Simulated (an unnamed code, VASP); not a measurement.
# One calculation of H2CO2, two programs

```
O C H
1.0
    12.68974    0.00000    0.00000
     0.00000   13.18974    0.00000
     0.00000    0.00000   13.68974
O C H
2 1 2
Direct
  0.53554 0.49889 0.43563
  0.49868 0.40941 0.57071
  0.49542 0.48832 0.52718
  0.52478 0.56848 0.41387
  0.46006 0.55927 0.55655
```

Alike in both runs: functional PBE; dispersion D3(BJ); k mesh 1 × 1 × 1; occupations gaussian, width 0.005 eV; no spin polarisation.

The unnamed code relaxed the structure, and its values are those at the end. VASP's run is a single point on that final structure, the one shown.

|  | VASP | unnamed code |
| --- | --- | --- |
| version | VASP 6.6.1 | unnamed code |
| potentials or method | VASP PAW PBE potentials, release 64 (O, C, H) | scalar-relativistic, plane waves, PAW |
| plane-wave cutoff (eV) | 520 | 420 |
| valence electrons in the cell | 18 | 18 |

The unnamed code gave:

```
rms of the force components (eV/Å) : 0.001
```

What did VASP give for the same quantities?

rms of the force components (eV/Å): 0.182.

One of these differences is far larger than is usual between the two programs; its cause wasn't traced.

Noted on VASP's run: the standard files for N, O and F lose accuracy on very short bonds.

Time and hardware:

|  | unnamed code | VASP |
| --- | --- | --- |
| wall time | 6.2 s | not given |
| run on | 2 threads | 1 core |
| processor | AMD EPYC 7R13 (Zen 3) | Intel Xeon Platinum 8375C (Ice Lake) |
| GPUs | 1 NVIDIA H100 GPU | none |
| launch command | not recorded | `mpirun -np 1 vasp_gam > vasp.out` |

Each run was timed once on a host shared with other jobs, which can slow it. The unnamed code's time covers its whole relaxation, of 7 steps. The unnamed code was a development build. These times show the scale of the cost.
